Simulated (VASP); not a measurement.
**BP: vibrations by perturbation theory with LDA**

The system is BP.

```
B P
1.0
     0.00000    2.20535    2.20535
     2.20535    0.00000    2.20535
     2.20535    2.20535    0.00000
B P
1 1
Direct
  0.00000 0.00000 0.00000
  0.25000 0.25000 0.25000
```

| Quantity | Value |
| --- | --- |
| Program | VASP 6.6.1 |
| Task | vibrations by perturbation theory |
| Functional | LDA |
| Potentials or basis | VASP PAW LDA potentials, release 64 (B, P) |
| Cutoff | 500 eV |
| k mesh | 10 × 10 × 10 |
| Occupations | gaussian, width 0.01 eV |
| Spin | no spin polarisation |
| Dipole correction | no |
| Further INCAR settings | ALGO = Normal; EDIFF = 1e-08; IBRION = 8; NSW = 1 |

```yaml
Electronic_dielectric_tensor_diagonal: 9.27
Born_charges_mean_of_the_diagonal: B -0.80; P +0.80 e
Highest_phonon_frequency_at_Γ_LO-TO_splitting_left_out: 864 cm⁻¹
```

Phonon frequencies in cm⁻¹ (negative: imaginary):
```
              q point        frequencies
(0.000, 0.000, 0.000)  0 0 0 864 864 864
```

Electronic dielectric tensor:
```
9.27 0.00 0.00
0.00 9.27 0.00
0.00 0.00 9.27
```

Born effective charge tensors (e):
atom 1, B
```
-0.80  0.00  0.00
 0.00 -0.80  0.00
 0.00  0.00 -0.80
```
atom 2, P
```
0.80 0.00 0.00
0.00 0.80 0.00
0.00 0.00 0.80
```

Run time: 77 s on 1 thread of Intel Xeon 8481C, on a shared host, peak memory 0.19 GiB.

Caveat: the cell stands under pressure or tension, which shifts response properties.
